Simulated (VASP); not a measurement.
Input of a VASP 6.6.1 run:

The input POSCAR:

```
LiCl
1.0
    0.0000000000      2.5560252063      2.5560252063
    2.5560252063      0.0000000000      2.5560252063
    2.5560252063      2.5560252063      0.0000000000
Li Cl
1 1
Direct
    0.0000000000      0.0000000000      0.0000000000
    0.5000000000      0.5000000000      0.5000000000
```

Contents of INCAR.step1:

```
ALGO = Normal
EDIFF = 1E-8
ENCUT = 500
GGA = PE
ISMEAR = 0
LASPH = True
LCHARG = False
LREAL = False
LWAVE = True
NELM = 100
PREC = Accurate
SIGMA = 0.01
```

Contents of INCAR.step2:

```
ALGO = Exact
EDIFF = 1E-8
ENCUT = 500
GGA = PE
ISMEAR = 0
ISTART = 1
LASPH = True
LCHARG = False
LOPTICS = True
LREAL = False
LWAVE = True
NBANDS = 48
NELM = 1
PREC = Accurate
SIGMA = 0.01
```

Contents of INCAR.step3:

```
ALGO = EVGW0
EDIFF = 1E-8
ENCUT = 500
ENCUTGW = 150.0
GGA = PE
ISMEAR = 0
ISTART = 1
LASPH = True
LCHARG = False
LREAL = False
LWAVE = False
NBANDS = 48
NBANDSGW = 12
NELMGW = 1
NOMEGA = 48
PREC = Accurate
PRECFOCK = Fast
SIGMA = 0.01
```

KPOINTS

```
k-points
0
Gamma
  6 6 6
```

Potentials or basis: VASP PAW PBE potentials, release 64 (Li_GW, Cl_GW).

Command:

```bash
$ cat potpaw_PBE.64/Li_GW/POTCAR potpaw_PBE.64/Cl_GW/POTCAR > POTCAR
$ cp INCAR.step1 INCAR
$ mpirun -np 1 vasp_std > vasp.out
$ cp INCAR.step2 INCAR
$ mpirun -np 1 vasp_std > vasp.out
$ cp INCAR.step3 INCAR
$ mpirun -np 1 vasp_std > vasp.out
```

Predict the quasiparticle gap.

8.78 eV.

What does it give for the least direct quasiparticle gap?

8.78 eV.

Estimate the band gap on the k mesh, mean-field level.

6.38 eV, direct.

Caveat: bands, screening cutoff and mesh are small and nothing is extrapolated, so the quasiparticle values aren't converged. A k mesh can miss the band edges.

The VASP run behind this (2 atoms in its input) needed 5.6 min on one MPI rank of Intel Xeon 8259CL. The host was shared, so the time is rough.
